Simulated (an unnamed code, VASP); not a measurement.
One calculation of CdSe, two programs

```
Cd Se
1.0
     4.38634    0.00000    0.00000
    -2.19317    3.79869    0.00000
     0.00000    0.00000    7.15861
Cd Se
2 2
Direct
  0.66667 0.33333 0.99967
  0.33333 0.66667 0.49967
  0.66667 0.33333 0.37533
  0.33333 0.66667 0.87533
```

Alike in both runs: functional PBE; k mesh 6 × 6 × 4; occupations gaussian, width 0.02 eV; no spin polarisation.

The unnamed code relaxed the structure, and its values are those at the end. VASP's run is a single point on that final structure, the one shown.

|  | VASP | unnamed code |
| --- | --- | --- |
| version | VASP 6.6.1 | unnamed code |
| potentials or method | VASP PAW PBE potentials, release 64 (Cd, Se) | scalar-relativistic, plane waves, PAW |
| plane-wave cutoff (eV) | 500 | 420 |
| valence electrons in the cell | 36 | 72 |

VASP gave:

- gap on the k mesh at the Fermi level (eV): 0.54
- least direct gap on the mesh (eV): 0.54
- pressure (GPa): 0.1

**Question.** Estimate the unnamed code's values.

**Answer.** gap on the k mesh at the Fermi level (eV): 0.54; least direct gap on the mesh (eV): 0.54; pressure (GPa): -0.1.

VASP's potentials hold 36 valence electrons a cell and the unnamed code's 72, so a difference there can come from the potentials and not from the codes. The unnamed code's warnings: structure snapped to symmetry.

Cost of the runs:

- unnamed code: 27 s of wall time on 1 thread of an Intel Xeon Platinum 8488C (Sapphire Rapids), started by `dft run input.yaml --threads 1 --pin off --max-ram 2560MiB --backend cpu --events-out ev --progress --plain --runs-dir out`.

Each run was timed once on a shared host, so it is rough. The unnamed code's time covers its whole relaxation, of 4 steps. The unnamed code was a development build. These times show the scale of the cost.
